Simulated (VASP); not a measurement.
## TaGeW6: relaxation of cell and atoms with PBE

Crystal: TaGeW6.

```
Ta Ge W
1.0
     3.22000    0.00000    0.00000
     0.00000    3.22000    0.00000
     0.00000    0.00000   12.88000
Ta Ge W
1 1 6
Direct
  0.00000 0.00000 0.00000
  0.50000 0.50000 0.12500
  0.50000 0.50000 0.62500
  0.00000 0.00000 0.75000
  0.00000 0.00000 0.25000
  0.50000 0.50000 0.37500
  0.50000 0.50000 0.87500
  0.00000 0.00000 0.50000
```

- Program: VASP 6.6.1
- Task: relaxation of cell and atoms
- Functional: PBE
- Potentials or basis: VASP PAW PBE potentials, release 64 (Ta_pv, Ge_d, W_sv)
- Cutoff: 600 eV
- k mesh: 5 × 5 × 2
- Occupations: gaussian, width 0.2 eV
- Spin: no spin polarisation
- Dipole correction: no
- Further INCAR settings: ALGO = Fast; EDIFF = 1e-07; IBRION = 2; EDIFFG = -0.08; NSW = 36; ISIF = 3

```yaml
Relaxed_volume: 16.22 Å³/atom
Relaxed_cell: a = 3.252 Å, b = 3.252 Å, c = 12.273 Å, α = 90.00°, β = 90.00°, γ = 90.00°
Space_group_after_relaxing_to_0.1_Å: P4mm (No. 99)
Energy_gained_by_relaxing: 37.6 meV/atom
Ionic_steps: 11
Pressure_after_relaxing: 0.1 GPa
Largest_force_after_relaxing: 0.069 eV/Å
Band_gap_on_the_k_mesh: zero (an odd number of electrons rules out a gap without spin polarisation)
```

Forces in eV/Å, atoms in the order of the input:
```
Ta   0.000  0.000  0.017
Ge   0.000  0.000 -0.069
W    0.000  0.000  0.006
W    0.000  0.000  0.009
W    0.000  0.000 -0.028
W    0.000  0.000 -0.014
W    0.000  0.000  0.049
W    0.000  0.000  0.031
```

Stress tensor (GPa, compression positive):
```
0.09 0.00 0.00
0.00 0.09 0.00
0.00 0.00 0.02
```

Step by step:
| step | energy change (eV) | largest force (eV/Å) | pressure (GPa) | volume (Å³) |
| --- | --- | --- | --- | --- |
| 1 | 0.0000 | 0.6560 | -6.53 | 133.54 |
| 2 | 0.4227 | 1.0668 | 23.48 | 120.75 |
| 3 | -0.1413 | 0.5895 | 2.03 | 129.09 |
| 4 | -0.2432 | 0.5260 | 0.39 | 129.86 |
| 5 | -0.2440 | 0.5355 | 0.27 | 129.93 |
| 6 | -0.2785 | 0.3297 | -1.29 | 130.56 |
| 7 | -0.2866 | 0.2345 | -2.44 | 131.06 |
| 8 | -0.2991 | 0.1490 | 0.02 | 129.81 |
| 9 | -0.2991 | 0.1453 | -0.08 | 129.85 |
| 10 | -0.3002 | 0.1188 | -0.03 | 129.83 |
| 11 | -0.3012 | 0.0691 | 0.07 | 129.78 |

Final structure:
```yaml
crystal:
  lattice:
    - [3.25185, 0.00000, 0.00000]
    - [0.00000, 3.25185, 0.00000]
    - [0.00000, 0.00000, 12.27268]
  atoms:
    - { symbol: Ta, position: [0.00000, 0.00000, 0.00657] }
    - { symbol: Ge, position: [0.50000, 0.50000, 0.13060] }
    - { symbol: W, position: [0.50000, 0.50000, 0.62307] }
    - { symbol: W, position: [0.00000, 0.00000, 0.75114] }
    - { symbol: W, position: [0.00000, 0.00000, 0.24392] }
    - { symbol: W, position: [0.50000, 0.50000, 0.37009] }
    - { symbol: W, position: [0.50000, 0.50000, 0.87744] }
    - { symbol: W, position: [0.00000, 0.00000, 0.49717] }
```

Levels at points of the mesh, in eV from the Fermi level:
```
           k point  band 50  band 51  band 52  band 53  band 54  band 55  band 56  band 57  band 58  band 59
(0.00, 0.00, 0.00)    -1.05    -1.01    -1.01    -0.68    -0.68    -0.67     0.19     0.72     0.72     0.87
(0.00, 0.00, 0.50)    -1.01    -1.01    -0.74    -0.70    -0.45    -0.45     0.10     0.10     0.26     0.44
```

Wall time 24 min on 1 thread of Intel(R) Xeon(R) 6975P-C (Granite Rapids), with other jobs on the host, peak memory 0.39 GiB.

Caveat: the k points lie up to 0.39 Å⁻¹ apart in the final cell, too coarse for converged energies and pressures of a metal; spin-orbit coupling is left out, which moves the levels of the heavy elements; the relaxation stopped at a loose force limit of 0.08 eV/Å, so its end isn't a converged minimum.
